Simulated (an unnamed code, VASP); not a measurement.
W2I in VASP and in the unnamed code

```
W I
1.0
     5.15368    0.00000    0.00000
    -2.57684    4.46322    0.00000
     0.00000    0.00000    3.27615
W I
2 1
Direct
  0.33333 0.66667 0.50000
  0.66667 0.33333 0.50000
  0.00000 0.00000 0.00000
```

Alike in both runs: task relaxation of cell and atoms; functional PBE; k mesh 6 × 6 × 6; occupations gaussian, width 0.1 eV; no spin polarisation.

```csv
,VASP,unnamed code
version,VASP 6.6.1,unnamed code
potentials or method,"VASP PAW PBE potentials, release 64 (W_sv, I), cutoff 600 eV","scalar-relativistic, plane waves, PAW"
valence electrons in the cell,35,45
```

The unnamed code gave:

* gap on the k mesh at the Fermi level, each at its own relaxed structure (eV): none
* relaxed volume (Å³/atom): 19.91
* relaxed length of the cell vector where the two differ most in proportion (Å): 3.292

Question: Which values does VASP return?

Answer: gap on the k mesh at the Fermi level, each at its own relaxed structure (eV): none; relaxed volume (Å³/atom): 19.92; relaxed length of the cell vector where the two differ most in proportion (Å): 3.285.

A gap of «none» marks a metal or a gap that the smearing closes. VASP's potentials hold 35 valence electrons a cell and the unnamed code's 45, so a difference there can come from the potentials and not from the codes.

Spin-orbit coupling is off throughout. Noted on VASP's run: the volume moved by over 15 %.

Time and hardware:

- unnamed code: 34 s of wall time on 1 thread of an Intel Xeon Platinum 8259CL (Skylake/Cascade Lake), started by `dft run input.yaml --threads 1 --pin off --max-ram 2560MiB --backend cpu --events-out ev --progress --plain --runs-dir out`.

Each time is that of a single run on a shared host, so it is rough. The unnamed code's time covers its whole relaxation, of 7 steps. The unnamed code was a development build. These times show the scale of the cost.
